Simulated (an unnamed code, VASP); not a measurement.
Given: the input of a run of VASP 6.6.1 on Na2S.

File INCAR:

```
SYSTEM = Na2S
ALGO     = Normal         ! electronic algorithm
EDIFF    = 1E-6           ! SCF threshold, eV
ENCUT    = 500            ! plane-wave cutoff, eV
GGA      = PS             ! functional
GGA_COMPAT= .FALSE.      
ISIF     = 2              ! what is computed and relaxed
ISMEAR   = -1             ! smearing method
LASPH    = .TRUE.         ! aspherical terms in the spheres
LCHARG   = .FALSE.        ! write CHGCAR
LREAL    = .FALSE.        ! projectors in reciprocal space
LWAVE    = .FALSE.        ! write WAVECAR
NBANDS   = 17             ! bands
NELM     = 120            ! most SCF steps
PREC     = Accurate       ! precision mode
SIGMA    = 0.05           ! smearing width, eV
```

Contents of KPOINTS:

```
k-points
0
G
  7 7 7
  0 0 0
```

File POSCAR:

```
Na2S
1.0
    0.0000000000      3.3165773084      3.3165773084
    3.3165773084      0.0000000000      3.3165773084
    3.3165773084      3.3165773084      0.0000000000
S Na
1 2
Direct
    0.0000000000      0.0000000000      0.0000000000
    0.7500000000      0.7500000000      0.7500000000
    0.2500000000      0.2500000000      0.2500000000
```

Potentials or basis: VASP PAW PBE potentials, release 64 (S, Na_pv).

Launch:

```console
$ cat potpaw_PBE.64/S/POTCAR potpaw_PBE.64/Na_pv/POTCAR > POTCAR
$ mpirun -np 1 vasp_std > vasp.out
```

**Question.** Set up the same calculation for the unnamed code. Potentials there: all-electron LAPW, scalar-relativistic.

**Answer.** As run (the cutoff follows the program's own potentials):

File input.yaml:

```yaml
crystal:
  lattice:
    - [0.0, 3.3165773084, 3.3165773084]
    - [3.3165773084, 0.0, 3.3165773084]
    - [3.3165773084, 3.3165773084, 0.0]
  atoms:
    - { symbol: S, position: [0.0, 0.0, 0.0] }
    - { symbol: Na, position: [0.75, 0.75, 0.75] }
    - { symbol: Na, position: [0.25, 0.25, 0.25] }
kpoints:
  mp_grid: { grid: [7, 7, 7] }
scf:
  occupations: { method: fermi_dirac, width: 0.05 }
hamiltonian:
  xc: pbesol
  pseudopotentials: { kind: all_electron, lapw: { basis_error: 0.001 } }
output:
  forces: true
  stress: true
  eigenvalues: true
```

Potentials or basis: all-electron LAPW, scalar-relativistic.

Launch:

```sh
$ dft run input.yaml --threads 2 --pin off --max-ram 8192MiB --backend cpu --events-out ev --progress --plain --runs-dir out
```

Both were run:

|  | VASP | unnamed code | unnamed code less VASP |
| --- | --- | --- | --- |
| gap on the k mesh at the Fermi level (eV) | 2.24 | 2.24 | +0.002 |
| least direct gap on the mesh (eV) | 2.24 | 2.24 | +0.002 |
| pressure (GPa) | -1.5 | -1.6 | -0.04 |

VASP's potentials were made for PBE, not for PBEsol. The unnamed code ran all-electron here, and VASP with PAW potentials.

Run times:

- unnamed code: 1.6 s of wall time on 2 threads of an Intel Xeon Platinum 8488C (Sapphire Rapids), started by `dft run input.yaml --threads 2 --pin off --max-ram 8192MiB --backend cpu --events-out ev --progress --plain --runs-dir out`.

Each time is that of a single run on a shared host, so it is rough. A run may also have computed things that aren't shown. The unnamed code was a development build. These times show the scale of the cost.
